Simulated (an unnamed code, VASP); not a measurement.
# Mg2BeS3 in VASP and in the unnamed code

```
Mg Be S
1.0
     4.97763    0.00000    0.00000
    -2.48882    4.31075    0.00000
     0.00000    0.00000    8.34580
Mg Be S
2 1 3
Direct
  0.33333 0.66667 0.50000
  0.66667 0.33333 0.50000
  0.00000 0.00000 0.00000
  0.00000 0.00000 0.22340
  0.00000 0.00000 0.77660
  0.00000 0.00000 0.50000
```

Alike in both runs: functional PBE; k mesh 12 × 12 × 6; occupations gaussian, width 0.1 eV; no spin polarisation.

The unnamed code relaxed the structure, and its values are those at the end. VASP's run is a single point on that final structure, the one shown.

|  | VASP | unnamed code |
| --- | --- | --- |
| version | VASP 6.6.1 | unnamed code |
| potentials or method | VASP PAW PBE potentials, release 64 (Mg, Be, S) | scalar-relativistic, plane waves, PAW |
| plane-wave cutoff (eV) | 600 | 420 |
| valence electrons in the cell | 24 | 40 |

```tsv
	VASP	unnamed code	unnamed code less VASP
gap on the k mesh at the Fermi level (eV)	none	none	-
pressure (GPa)	-0.1	0.0	+0.06
```

A gap of «none» marks a metal or a gap that the smearing closes. VASP's potentials hold 24 valence electrons a cell and the unnamed code's 40, so a difference there can come from the potentials and not from the codes.

Run times:

- unnamed code: 79 s of wall time on 1 thread of an Arm Neoverse V1, started by `dft run input.yaml --threads 1 --pin off --max-ram 2560MiB --backend cpu --events-out ev --progress --plain --runs-dir out`.

Each run was timed once on a shared host, so it is rough. The unnamed code's time covers its whole relaxation, of 4 steps. The unnamed code was a development build.
